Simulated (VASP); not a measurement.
Input of a VASP 6.6.1 run:

INCAR

```
ALGO     = Normal         # electronic algorithm
EDIFF    = 1E-7           # SCF threshold, eV
ENCUT    = 520            # plane-wave cutoff, eV
GGA      = PE             # functional
ISIF     = 2              # what is computed and relaxed
ISMEAR   = -1             # smearing method
LASPH    = True           # aspherical terms in the spheres
LCHARG   = True           # write CHGCAR
LELF     = True           # ELF
LREAL    = False          # projectors in reciprocal space
LVHAR    = True         
LWAVE    = False          # write WAVECAR
NBANDS   = 32             # bands
NELM     = 80             # most SCF steps
PREC     = Accurate       # precision mode
SIGMA    = 0.05           # smearing width, eV
```

KPOINTS

```
k-points
0
Gamma
  6 6 6
```

POSCAR

```
Sn3Se
1.0
    0.0000000000      3.7331380000      3.7331380000
    3.7331380000      0.0000000000      3.7331380000
    3.7331380000      3.7331380000      0.0000000000
Sn Se
3 1
Direct
    0.5035010000      0.4920830000      0.5075440000
    0.7520090000      0.7470480000      0.7516390000
    0.2511160000      0.2466780000      0.2499370000
   -0.0056230000     -0.0007370000     -0.0014700000
```

Potentials or basis: VASP PAW PBE potentials, release 64 (Sn_d, Se).

The run is started by

```sh
$ cat potpaw_PBE.64/Sn_d/POTCAR potpaw_PBE.64/Se/POTCAR > POTCAR
$ mpirun -np 1 vasp_std > vasp.out
```

(1) What does it give for the largest force?

(2) Estimate the band gap on the k mesh.

Answers

(1) 0.146 eV/Å.

(2) zero (band 24 reaches 7.84 eV, above the bottom of band 25 at 5.93 eV).

Caveat: the cell differs from its parent crystal (atoms moved at random); spin-orbit coupling is left out, which moves the levels of the heavy elements.

Timing: the PBE single point behind this (4 atoms in its input) took 2.5 min of wall time on one MPI rank of Intel Xeon 6975P-C (Granite Rapids). The host was shared, so the time is rough.
